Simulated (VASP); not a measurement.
# MnCuS2 (C2/m) in VASP: single point with LDA

Aim: the single point of MnCuS2 with LDA.

Program: VASP 6.6.1. These are calculated values, not measurements. Logs are shortened: lines on timing, memory, paths and dates and some standing lists are left out, and cuts for length are marked.

### Step 1. The cell of the first run

The structure is monoclinic, space group C2/m (No. 12). Conventional cell: a = 6.531 Å, b = 3.406 Å, c = 6.965 Å, α = 90.00°, β = 104.60°, γ = 90.00°. Within 3.2 Å of Cu (site symmetry 2/m) lie 2 S at 2.41 Å. Within 2.8 Å of Mn (site symmetry 2/m) lie 6 S at 2.11 to 2.65 Å. Within 2.8 Å of S (site symmetry m) lie 3 Mn at 2.11 to 2.65 Å and 1 Cu at 2.41 Å and 1 S at 2.50 Å.

### Step 2. Single point, LDA

POSCAR

```
MnCuS2
1.0
    0.0000000000      3.4058192500      0.0000000000
    3.2652871000     -1.7029091200      0.0000000000
    1.7557093400      0.0000000000     -6.7402499200
Cu Mn S
1 1 2
Direct
    0.5000000000      0.0000000000      0.5000000000
    0.0000000000      0.0000000000      0.0000000000
    0.4160000000      0.8320000000      0.8570000000
    0.5840000000      0.1680000000      0.1430000000
```

INCAR.step1

```
PREC = Accurate
ENCUT = 520
EDIFF = 1E-6
ISMEAR = -1
SIGMA = 0.1
LREAL = F
LASPH = T
NELM = 100
ALGO = Normal
ISIF = 2
LWAVE = F
LCHARG = T
LMAXMIX = 4
GGA = CA
NBANDS = 26
```

KPOINTS.step1

```
regular mesh
0
Gamma
  6 6 3
```

INCAR.step2

```
PREC = Accurate
ENCUT = 520
EDIFF = 1E-6
ISMEAR = -5
SIGMA = 0.1
LREAL = F
LASPH = T
NELM = 100
ALGO = Normal
ISIF = 2
LWAVE = F
LCHARG = F
LMAXMIX = 4
GGA = CA
LORBIT = 11
NEDOS = 2001
ICHARG = 11
```

KPOINTS.step2

```
regular mesh
0
Gamma
  9 9 5
```

Potentials or basis: VASP PAW LDA potentials, release 64 (Cu, Mn_pv, S).

Command:

```console
$ cat potpaw_LDA.64/Cu/POTCAR potpaw_LDA.64/Mn_pv/POTCAR potpaw_LDA.64/S/POTCAR > POTCAR
$ cp INCAR.step1 INCAR
$ cp KPOINTS.step1 KPOINTS
$ mpirun -np 1 vasp_std > vasp.out
$ cp INCAR.step2 INCAR
$ cp KPOINTS.step2 KPOINTS
$ mpirun -np 1 vasp_std > vasp.out
```

OUTCAR:

```text
PREC = Accurate
   ENCUT = 520
   EDIFF = 1E-6
   ISMEAR = -5
   LREAL = F
   LASPH = T
   NELM = 100
   ISIF = 2
   GGA = CA
   LORBIT = 11
   ICHARG = 11

 ion  position               nearest neighbor table
   1  0.500  0.000  0.500-   3 2.41   4 2.41
   2  0.000  0.000  0.000-   3 2.11   4 2.11   4 2.11   3 2.11   4 2.65   3 2.65
   3  0.416  0.832  0.857-   2 2.11   2 2.11   1 2.41   4 2.50   2 2.65
   4  0.584  0.168  0.143-   2 2.11   2 2.11   1 2.41   3 2.50   2 2.65

  LATTYP: Found a base centered monoclinic cell.
 ALAT       =     6.5305742000
 B/A-ratio  =     0.5215191108
 C/A-ratio  =     1.0665466730
 COS(beta)  =    -0.2520701303

  Lattice vectors:

 A1 = (  -3.2652871000,  -1.7029101300,   0.0000000000)
 A2 = (  -3.2652871000,   1.7029091200,   0.0000000000)
 A3 = (   1.7557093400,   0.0000000000,  -6.7402499200)

Analysis of symmetry for initial positions (statically):
=====================================================================
 Subroutine PRICEL returns:
 Original cell was already a primitive cell.

 Routine SETGRP: Setting up the symmetry group for a
 base centered monoclinic supercell.

 Subroutine GETGRP returns: Found  4 space group operations
 (whereof  4 operations were pure point group operations)
 out of a pool of  4 trial point group operations.

The static configuration has the point symmetry C_2h.

Analysis of symmetry for dynamics (positions and initial velocities):
=====================================================================
 Subroutine PRICEL returns:
 Original cell was already a primitive cell.

 Routine SETGRP: Setting up the symmetry group for a
 base centered monoclinic supercell.

 Subroutine GETGRP returns: Found  4 space group operations
 (whereof  4 operations were pure point group operations)
 out of a pool of  4 trial point group operations.

The dynamic configuration has the point symmetry C_2h.

 Subroutine INISYM returns: Found  4 space group operations
 (whereof  4 operations are pure point group operations),
 and found     1 'primitive' translations

----------------------------------------------------------------------------------------

                                     Primitive cell

  volume of cell :      74.9582

  direct lattice vectors                    reciprocal lattice vectors
     0.000000000  3.405819250  0.000000000     0.153125847  0.293615112  0.039886426
     3.265287100 -1.702909120  0.000000000     0.306251784  0.000000000  0.079772876
     1.755709340  0.000000000 -6.740249920     0.000000000  0.000000000 -0.148362451

  length of vectors
     3.405819250  3.682661988  6.965162186     0.333539032  0.316470957  0.148362451

  position of ions in fractional coordinates (direct lattice)
     0.500000000  1.000000000  0.500000000
     0.000000000  0.000000000  0.000000000
     0.416000000  0.832000000  0.857000000
     0.584000000  0.168000000  0.143000000

  ion indices of the primitive-cell ions
   primitive index   ion index
                 1           1
                 2           2
                 3           3
                 4           4

----------------------------------------------------------------------------------------

 KPOINTS: regular mesh

Automatic generation of k-mesh.
 Grid dimensions read from file:
 generate k-points for:    9    9    5

 Generating k-lattice:

  Cartesian coordinates                     Fractional coordinates (reciprocal lattice)
     0.017013983  0.032623901  0.004431825     0.111111111  0.000000000  0.000000000
     0.034027976  0.000000000  0.008863653     0.000000000  0.111111111 -0.000000000
     0.000000000  0.000000000 -0.029672490     0.000000000  0.000000000  0.200000000

  Length of vectors
     0.037059892  0.035163440  0.029672490

  Shift w.r.t. Gamma in fractional coordinates (k-lattice)
     0.000000000  0.000000000  0.000000000

 TETIRR: Found   1203 inequivalent tetrahedra from     2430

 Subroutine IBZKPT returns following result:
 ===========================================

 Found    115 irreducible k-points:

 Following reciprocal coordinates:
            Coordinates               Weight
  0.000000  0.000000  0.000000      1.000000
  0.111111 -0.000000 -0.000000      4.000000
  0.222222 -0.000000 -0.000000      4.000000
  0.333333 -0.000000  0.000000      4.000000
  0.444444 -0.000000 -0.000000      4.000000
  0.000000  0.111111  0.000000      2.000000
[... 16 lines left out ...]
  0.333333  0.333333  0.000000      2.000000
  0.000000  0.444444 -0.000000      2.000000
 [... further k-points ...]
   k-points           NKPTS =    115   k-points in BZ     NKDIM =    115   number of bands    NBANDS=     22
   number of dos      NEDOS =   2001   number of ions     NIONS =      4
   total plane-waves  NPLWV =  42336
   dimension x,y,z NGX =    28 NGY =   28 NGZ =   54
   dimension x,y,z NGXF=    56 NGYF=   56 NGZF=  108
   ions per type =               1   1   2
   NGX,Y,Z   is equivalent  to a cutoff of  13.67, 12.64, 12.89 a.u.
   NGXF,Y,Z  is equivalent  to a cutoff of  27.33, 25.28, 25.78 a.u.
 SYSTEM =  unknown system
   PREC   = accura    normal or accurate (medium, high low for compatibility)
   ISTART =      0    job   : 0-new  1-cont  2-samecut
   ICHARG =     11    charge: 1-file 2-atom 10-const
   ISPIN  =      1    spin polarized calculation?
   LNONCOLLINEAR =      F non collinear calculations
   LSORBIT =      F    spin-orbit coupling
   LASPH  =      T    aspherical Exc in radial PAW
   ENCUT  =  520.0 eV  38.22 Ry    6.18 a.u.   6.33  6.85 12.95*2*pi/ulx,y,z
   NELM   =    100;   NELMIN=  2; NELMDL=  0     # of ELM steps
   EDIFF  = 0.1E-05   stopping-criterion for ELM
   LREAL  =      F    real-space projection
   EDIFFG = 0.1E-04   stopping-criterion for IOM
   NSW    =      0    number of steps for IOM
   IBRION =     -1    ionic relax: 0-MD 1-quasi-New 2-CG
   NFREE  =      0    steps in history (QN), initial steepest desc. (CG)
   ISIF   =      2    stress and relaxation
   ISYM   =      2    0-nonsym 1-usesym 2-fastsym
   POTIM  = 0.5000    time-step for ionic-motion
   TEBEG  =    0.0;   TEEND  =   0.0 temperature during run
   PSTRESS=    0.0 pullay stress
   NELECT =      36.0000    total number of electrons
   NUPDOWN=      -1.0000    fix difference up-down
   EMIN   =  10.00;   EMAX   =-10.00  energy-range for DOS
   EFERMI =   0.00;   METHOD = LEGACY
   ISMEAR =    -5;   SIGMA  =   0.10  broadening in eV -4-tet -1-fermi 0-gaus
   EFERMI_NEDOS =   21; number of points for ismear=-14 and -15
   IALGO  =     38    algorithm
   IMIX   =      4    mixing-type and parameters
     AMIX     =   0.40;   BMIX     =  1.00
     AMIX_MAG =   1.60;   BMIX_MAG =  1.00
  volume/ion in A,a.u.               =      18.74       126.46
  Fermi-wavevector in a.u.,A,eV,Ry     =   1.282043  2.422710 22.363010  1.643635
  Thomas-Fermi vector in A             =   2.414378
   LORBIT       =     11    0 simple, 1 ext, 2 COOP (PROOUT), +10 PAW based schemes
   GGA     = CA    functional components
   LHFCALC =     F    Hartree Fock is set to
   AEXX    =    0.0000 exact exchange contribution
   IVDW    =     0    specifies the selected vdW correction
   LEPSILON=     F    determine dielectric tensor
   LRPA    =     F    only Hartree local field effects (RPA)
 non-spin polarized calculation
 Fermi weights with tetrahedron method with Bloechl corrections
  energy-cutoff  :      520.00
  volume of cell :       74.96
 maximum number of plane-waves:      2036
 NGX is ok and might be reduce to    28

 number of electron      35.9999994 magnetization

 Free energy of the ion-electron system (eV)
  ---------------------------------------------------
  ext. energy  EPLUGINS =         0.00000000
  ---------------------------------------------------
  free energy    TOTEN  =       -23.18798720 eV

  energy without entropy =      -23.18798720  energy(sigma->0) =      -23.18798720

 E-fermi :   4.3038     XC(G=0): -10.2469

 val. band max:        4.3267557415   @ k =   0.1111   0.3333   0.4000
 cond. band min:       4.2917266364   @ k =   0.2222  -0.4444   0.2000
 fundamental gap:     -0.0350291051
 Fermi energy:         4.3038348276

 k-point     1 :       0.0000    0.0000    0.0000
  band No.  band energies     occupation
      1     -43.1310      2.00000
      2     -43.0488      2.00000
      3     -42.9065      2.00000
      4     -10.9851      2.00000
      5      -7.7560      2.00000
      6      -2.1779      2.00000
[... 14 lines left out ...]
     21       6.7911      0.00000
     22       8.3709      0.00000

 k-point     2 :       0.1111   -0.0000   -0.0000
  band No.  band energies     occupation
      1     -43.1343      2.00000
      2     -43.0491      2.00000
      3     -42.9062      2.00000
      4     -10.8389      2.00000
      5      -7.7711      2.00000
      6      -2.0579      2.00000
[... 14 lines left out ...]
     21       6.7142      0.00000
     22       7.7203      0.00000

 k-point     3 :       0.2222   -0.0000   -0.0000
  band No.  band energies     occupation
      1     -43.1428      2.00000
      2     -43.0498      2.00000
      3     -42.9054      2.00000
      4     -10.4316      2.00000
      5      -7.8225      2.00000
      6      -1.7443      2.00000
[... 14 lines left out ...]
     21       6.5149      0.00000
     22       7.1942      0.00000

 k-point     4 :       0.3333   -0.0000    0.0000
  band No.  band energies     occupation
      1     -43.1524      2.00000
      2     -43.0507      2.00000
      3     -42.9044      2.00000
      4      -9.8730      2.00000
      5      -7.9190      2.00000
      6      -1.4746      2.00000
[... 14 lines left out ...]
     21       6.2585      0.00000
     22       7.3295      0.00000

 k-point     5 :       0.4444   -0.0000   -0.0000
  band No.  band energies     occupation
      1     -43.1587      2.00000
      2     -43.0512      2.00000
      3     -42.9038      2.00000
      4      -9.4052      2.00000
      5      -8.0351      2.00000
      6      -2.0852      2.00000
[... 14 lines left out ...]
     21       6.4285      0.00000
     22       7.6978      0.00000

 k-point     6 :       0.0000    0.1111    0.0000
  band No.  band energies     occupation
      1     -43.1312      2.00000
      2     -43.0500      2.00000
      3     -42.9064      2.00000
      4     -10.8781      2.00000
      5      -7.7774      2.00000
      6      -2.1633      2.00000
[... 14 lines left out ...]
     21       6.6557      0.00000
     22       8.3499      0.00000

 k-point     7 :       0.1111    0.1111    0.0000
  band No.  band energies     occupation
      1     -43.1348      2.00000
      2     -43.0512      2.00000
      3     -42.9060      2.00000
      4     -10.6344      2.00000
      5      -7.8195      2.00000
      6      -2.0600      2.00000
[... 324 lines left out ...]
      6      -2.3464      2.00000
[... 14 lines left out ...]
     21       7.3415      0.00000
     22       8.3682      0.00000

 k-point    21 :       0.1111    0.3333    0.0000
  band No.  band energies     occupation
      1     -43.1360      2.00000
      2     -43.0574      2.00000
      3     -42.9054      2.00000
      4      -9.8446      2.00000
      5      -8.1663      2.00000
      6      -2.2675      2.00000
[... 14 lines left out ...]
     21       7.1875      0.00000
     22       7.8662      0.00000

 k-point    22 :       0.2222    0.3333    0.0000
  band No.  band energies     occupation
      1     -43.1441      2.00000
      2     -43.0566      2.00000
      3     -42.9047      2.00000
      4      -9.4737      2.00000
      5      -8.2192      2.00000
      6      -1.9471      2.00000
[... 14 lines left out ...]
     21       6.7938      0.00000
     22       7.6246      0.00000

 k-point    23 :       0.3333    0.3333    0.0000
  band No.  band energies     occupation
      1     -43.1531      2.00000
      2     -43.0546      2.00000
      3     -42.9040      2.00000
      4      -9.2337      2.00000
      5      -8.1626      2.00000
      6      -1.5199      2.00000
[... 14 lines left out ...]
     21       6.8582      0.00000
     22       7.7111      0.00000

 k-point    24 :       0.0000    0.4444   -0.0000
  band No.  band energies     occupation
      1     -43.1331      2.00000
      2     -43.0588      2.00000
      3     -42.9056      2.00000
      4      -9.7671      2.00000
      5      -8.2865      2.00000
      6      -2.4046      2.00000
[... 14 lines left out ...]
     21       6.9952      0.00000
     22       8.4048      0.00000

 [... further k-points ...]
[... 5 lines left out ...]
  --------------------------------------------------------------------------------------
  -------------------------------------------------------------------------------------
  Total       -3.0186213      3.8587234     -2.5697750     -0.0000006     -0.0000006     -3.4769795
  in kB      -64.5208751     82.4774564    -54.9271061     -0.0000130     -0.0000137    -74.3179531
  external PRESSURE =     -12.3235083 kB  Pullay stress =       0.0000000 kB

 VOLUME and BASIS-vectors are now :
 -----------------------------------------------------------------------------
  energy-cutoff  :      520.00
  volume of cell :       74.96
      direct lattice vectors                 reciprocal lattice vectors
     0.000000000  3.405819250  0.000000000     0.153125847  0.293615112  0.039886426
     3.265287100 -1.702909120  0.000000000     0.306251784  0.000000000  0.079772876
     1.755709340  0.000000000 -6.740249920     0.000000000  0.000000000 -0.148362451

 POSITION                                       TOTAL-FORCE (eV/Angst)
 -----------------------------------------------------------------------------------
      0.87785      1.70291     -3.37012         0.000000      0.000000      0.000000
      0.00000      0.00000      0.00000         0.000000      0.000000      0.000000
      4.22136      0.00000     -5.77639        -1.713036     -0.000000      3.569012
      0.79963      1.70291     -0.96386         1.713036      0.000000     -3.569012
 -----------------------------------------------------------------------------------
    total drift:                                0.000000      0.000000     -0.000000

  FREE ENERGIE OF THE ION-ELECTRON SYSTEM (eV)
  ---------------------------------------------------
  free  energy   TOTEN  =       -23.1879872002 eV

  energy  without entropy=      -23.1879872002  energy(sigma->0) =      -23.18798720

 total charge

# of ion       s       p       d       tot
------------------------------------------
    1        0.380   0.146   9.258   9.784
    2        0.364   6.414   5.352  12.129
    3        1.344   2.343   0.000   3.687
    4        1.344   2.343   0.000   3.687
--------------------------------------------------
tot          3.432  11.246  14.609  29.287
```

Run time: 2.6 min. Hardware: 1 thread of Intel Xeon Platinum 8259CL at 2.50GHz (Skylake/Cascade Lake), shared host; peak memory 0.31 GiB.

Results:

- Valence electrons inside the program's atomic spheres: Cu 9.78; Mn 12.13; S 3.69

Levels at points of the mesh, in eV from the Fermi level:
| k point | band 16 | band 17 | band 18 | band 19 | band 20 | band 21 |
| --- | --- | --- | --- | --- | --- | --- |
| (0.00, 0.00, 0.00) | -0.87 | -0.85 | -0.27 | -0.26 | 2.07 | 2.49 |

Caveat: the run has no spin polarisation; semilocal functionals often make such compounds metallic where correlation or magnetic order opens a gap, which also shifts bond lengths. Spin polarisation is off, so any magnetic state and its effect on volume and gap are missing.
